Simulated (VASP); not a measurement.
**AlP: single point with PBE**

The system is AlP.

```
P Al
1.0
     0.00000    2.72550    2.72550
     2.72550    0.00000    2.72550
     2.72550    2.72550    0.00000
P Al
1 1
Direct
  0.75000 0.75000 0.75000
  0.00000 0.00000 0.00000
```

```
Program             : VASP 6.6.1
Task                : single point
Functional          : PBE
Potentials or basis : VASP PAW PBE potentials, release 64 (P, Al)
Cutoff              : 500 eV
k mesh              : 8 × 8 × 8
Occupations         : gaussian, width 0.02 eV
Spin                : no spin polarisation
```

```json
{
 "Pressure": "2.6 GPa",
 "Band gap on the k mesh": "1.57 eV (least direct gap 3.35 eV)"
}
```

Levels at points of the mesh, in eV from the valence-band top:
```csv
k point,band 2,band 3,band 4,band 5,band 6,band 7
"(0.00, 0.00, 0.00)",0.00,0.00,0.00,3.35,4.57,4.57
"(0.50, 0.00, 0.00)",-5.55,-0.77,-0.77,2.83,4.82,4.82
"(0.50, 0.50, 0.00)",-5.32,-2.11,-2.11,1.57,2.47,11.12
```

Wall time 8.3 s on 1 thread of Intel(R) Xeon(R) Platinum 8488C (Sapphire Rapids), with other jobs on the host, peak memory 0.15 GiB.

A k mesh can miss the band edges. Expect the measured gap to be larger: semilocal functionals such as PBE lack the derivative discontinuity.
